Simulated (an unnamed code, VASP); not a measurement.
# SrO in VASP and in the unnamed code

The input POSCAR:

```
SrO
1.0
    4.2700252752      0.0000000000      0.0000000000
   -2.1350126376      3.6979503631      0.0000000000
    0.0000000000      0.0000000000      5.1444569814
Sr O
2 2
Direct
    0.3333333333      0.6666666667      0.2500000000
    0.6666666667      0.3333333333      0.7500000000
    0.6666666667      0.3333333333      0.2500000000
    0.3333333333      0.6666666667      0.7500000000
```

The input INCAR.step1:

```
  ALGO = Normal
  EDIFF = 1E-5
  ENCUT = 520
  GGA = PE
  ISIF = 2
  ISMEAR = 0
  KPAR = 4
  LASPH = T
  LREAL = F
  LWAVE = T
  NBANDS = 24
  NELM = 100
  PREC = Accurate
  SIGMA = 0.01
```

Contents of INCAR.step2:

```
  ALGO = Normal
  EDIFF = 1E-7
  ENCUT = 520
  GGA = PE
  HFSCREEN = 0.2079
  ISIF = 2
  ISMEAR = 0
  ISTART = 1
  KPAR = 4
  LASPH = T
  LCHARG = T
  LHFCALC = T
  LREAL = F
  LVHAR = T
  LWAVE = F
  NBANDS = 24
  NELM = 100
  PREC = Accurate
  PRECFOCK = Normal
  SIGMA = 0.01
```

The input KPOINTS:

```
k-points
0
Gamma
  6 6 4
```

Input for the unnamed code:

```yaml
crystal:
  lattice:
    - [4.2700252752, 0.0, 0.0]
    - [-2.1350126376, 3.6979503631, 0.0]
    - [0.0, 0.0, 5.1444569814]
  atoms:
    - { symbol: Sr, position: [0.3333333333, 0.6666666667, 0.25] }
    - { symbol: Sr, position: [0.6666666667, 0.3333333333, 0.75] }
    - { symbol: O, position: [0.6666666667, 0.3333333333, 0.25] }
    - { symbol: O, position: [0.3333333333, 0.6666666667, 0.75] }
kpoints:
  mp_grid: { grid: [6, 6, 4] }
  band_path:
    path:
      - [0.0, 0.0, 0.0]
      - [0.5, 0.0, 0.0]
      - [0.3333333333, 0.3333333333, 0.0]
      - [0.0, 0.0, 0.5]
      - [0.5, 0.0, 0.5]
      - [0.3333333333, 0.3333333333, 0.5]
    npoints: 1
hamiltonian:
  xc: hse06
scf:
  occupations: { method: fixed }
  n_extra_bands: 5
output:
  forces: true
  stress: true
  eigenvalues: true
```

Alike in both runs: task single point; functional HSE06; k mesh 6 × 6 × 4; no spin polarisation.

```csv
,VASP,unnamed code
version,VASP 6.6.1,unnamed code
potentials or method,"VASP PAW PBE potentials, release 64 (Sr_sv, O)","plane waves, PAW"
plane-wave cutoff (eV),520,420
occupations,"gaussian, width 0.01 eV",fixed
valence electrons in the cell,32,32
```

The unnamed code gave:

| Property | Result |
| --- | --- |
| gap on the k mesh at the Fermi level (eV) | 4.00 |
| pressure (GPa) | -0.3 |

Estimate VASP's values.

gap on the k mesh at the Fermi level (eV): 3.98; pressure (GPa): 0.1.

The unnamed code's warnings: stress exchange threshold loose, stress scf threshold loose.

How long it took:

- unnamed code: 126 s of wall time on 2 threads of an Intel Xeon at 2.7 GHz, started by `dft run input.yaml --threads 2 --pin off --max-ram 2211MiB --backend cpu --events-out ev --progress --plain --runs-dir out`.

Each time is that of a single run on a host shared with other jobs, which can slow it. A run may also have computed things that aren't shown. The unnamed code was a development build.
